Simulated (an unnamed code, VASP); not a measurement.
This is a calculation of Ba2Tl5V3O12 for the unnamed code.

Contents of input.yaml:

```yaml
crystal:
  lattice:
    - [8.2615145422, 0.0, 0.0]
    - [-4.1307623369, 7.1546885515, 0.0]
    - [0.0, 0.0, 7.0123599185]
  atoms:
    - { symbol: Ba, position: [0.0, 0.0, 0.23552] }
    - { symbol: Ba, position: [0.0, 0.0, 0.76448] }
    - { symbol: V, position: [0.5, 0.0, 0.0], spin: 2.0 }
    - { symbol: V, position: [0.0, 0.5, 0.0], spin: 2.0 }
    - { symbol: V, position: [0.5, 0.5, 0.0], spin: 2.0 }
    - { symbol: Tl, position: [0.5, 0.0, 0.5] }
    - { symbol: Tl, position: [0.0, 0.5, 0.5] }
    - { symbol: Tl, position: [0.5, 0.5, 0.5] }
    - { symbol: Tl, position: [0.33333, 0.66667, 0.22489] }
    - { symbol: Tl, position: [0.66667, 0.33333, 0.77511] }
    - { symbol: O, position: [0.3389, 0.34334, 0.81444] }
    - { symbol: O, position: [0.65666, 0.99556, 0.81444] }
    - { symbol: O, position: [0.00444, 0.6611, 0.81444] }
    - { symbol: O, position: [0.34334, 0.3389, 0.18556] }
    - { symbol: O, position: [0.99556, 0.65666, 0.18556] }
    - { symbol: O, position: [0.6611, 0.00444, 0.18556] }
    - { symbol: O, position: [0.6611, 0.65666, 0.18556] }
    - { symbol: O, position: [0.34334, 0.00444, 0.18556] }
    - { symbol: O, position: [0.99556, 0.3389, 0.18556] }
    - { symbol: O, position: [0.65666, 0.6611, 0.81444] }
    - { symbol: O, position: [0.00444, 0.34334, 0.81444] }
    - { symbol: O, position: [0.3389, 0.99556, 0.81444] }
kpoints:
  mp_grid: { grid: [3, 3, 3] }
scf:
  occupations: { method: fermi_dirac, width: 0.05 }
hamiltonian:
  xc: pbe
  pseudopotentials: { kind: all_electron, lapw: { basis_error: 0.003 } }
magnetization:
  spin_polarized: true
output:
  forces: true
  stress: true
  eigenvalues: true
```

Potentials or basis: all-electron LAPW, scalar-relativistic.

The run is started by

```console
$ dft run input.yaml --threads 8 --pin off --max-ram 30720MiB --backend cpu --events-out ev --progress --plain --runs-dir out
```

Q: Set up the same calculation for VASP 6.6.1. Potentials there: VASP PAW PBE potentials, release 64 (Ba_sv, V_sv, Tl_d, O).

A: As run (the cutoff follows the program's own potentials):

INCAR

```
SYSTEM = Ba2Tl5V3O12
PREC = Accurate
ENCUT = 520
EDIFF = 1E-6
ISMEAR = -1
SIGMA = 0.05
LREAL = Auto
LASPH = .TRUE.
NELM = 150
ALGO = Normal
ISIF = 2
LWAVE = .FALSE.
LCHARG = .FALSE.
ISPIN = 2
MAGMOM = 0 0 2 2 2 0 0 0 0 0 0 0 0 0 0 0 0 0 0 0 0 0
LORBIT = 11
LMAXMIX = 4
GGA = PE
NBANDS = 119
KPAR = 4
```

The input KPOINTS:

```
regular mesh
0
G
  3 3 3
  0 0 0
```

File POSCAR:

```
Ba2Tl5V3O12
1.0
    8.2615145422      0.0000000000      0.0000000000
   -4.1307623369      7.1546885515      0.0000000000
    0.0000000000      0.0000000000      7.0123599185
Ba V Tl O
2 3 5 12
Direct
    0.0000000000      0.0000000000      0.2355200000
    0.0000000000      0.0000000000      0.7644800000
    0.5000000000      0.0000000000      0.0000000000
    0.0000000000      0.5000000000      0.0000000000
    0.5000000000      0.5000000000      0.0000000000
    0.5000000000      0.0000000000      0.5000000000
    0.0000000000      0.5000000000      0.5000000000
    0.5000000000      0.5000000000      0.5000000000
    0.3333300000      0.6666700000      0.2248900000
    0.6666700000      0.3333300000      0.7751100000
    0.3389000000      0.3433400000      0.8144400000
    0.6566600000      0.9955600000      0.8144400000
    0.0044400000      0.6611000000      0.8144400000
    0.3433400000      0.3389000000      0.1855600000
    0.9955600000      0.6566600000      0.1855600000
    0.6611000000      0.0044400000      0.1855600000
    0.6611000000      0.6566600000      0.1855600000
    0.3433400000      0.0044400000      0.1855600000
    0.9955600000      0.3389000000      0.1855600000
    0.6566600000      0.6611000000      0.8144400000
    0.0044400000      0.3433400000      0.8144400000
    0.3389000000      0.9955600000      0.8144400000
```

Potentials or basis: VASP PAW PBE potentials, release 64 (Ba_sv, V_sv, Tl_d, O).

Run with:

```bash
$ cat potpaw_PBE.64/Ba_sv/POTCAR potpaw_PBE.64/V_sv/POTCAR potpaw_PBE.64/Tl_d/POTCAR potpaw_PBE.64/O/POTCAR > POTCAR
$ mpirun -np 4 vasp_std > vasp.out
```

Both were run:

|  | VASP | unnamed code | unnamed code less VASP |
| --- | --- | --- | --- |
| gap on the k mesh at the Fermi level (eV) | none | none | - |
| pressure (GPa) | -2.6 | -3.0 | -0.47 |
| traceless stress, the component that is largest in VASP (GPa) | -0.61 | -0.56 | +0.047 |
| rms of the force components (eV/Å) | 0.188 | 0.211 | +0.0232 |
| net moment per atom (μB) | 0.00 | 0.00 | 0.000 |

Atom by atom the forces differ by 0.030 eV/Å (rms over components). A gap of «none» marks a metal or a gap that the smearing closes. The unnamed code ran all-electron here, and VASP with PAW potentials.

Neither program's run includes spin-orbit coupling. Noted on the unnamed code's run: the k mesh is thin for a metal, which can move the energy by tens of meV per atom.

How long it took:

- unnamed code: 11 min of wall time on 8 threads of an AMD EPYC 7571, started by `dft run input.yaml --threads 8 --pin off --max-ram 30720MiB --backend cpu --events-out ev --progress --plain --runs-dir out`.

Each run was timed once on a host shared with other jobs, which can slow it. A time includes anything else that the run computed. The unnamed code was a development build.
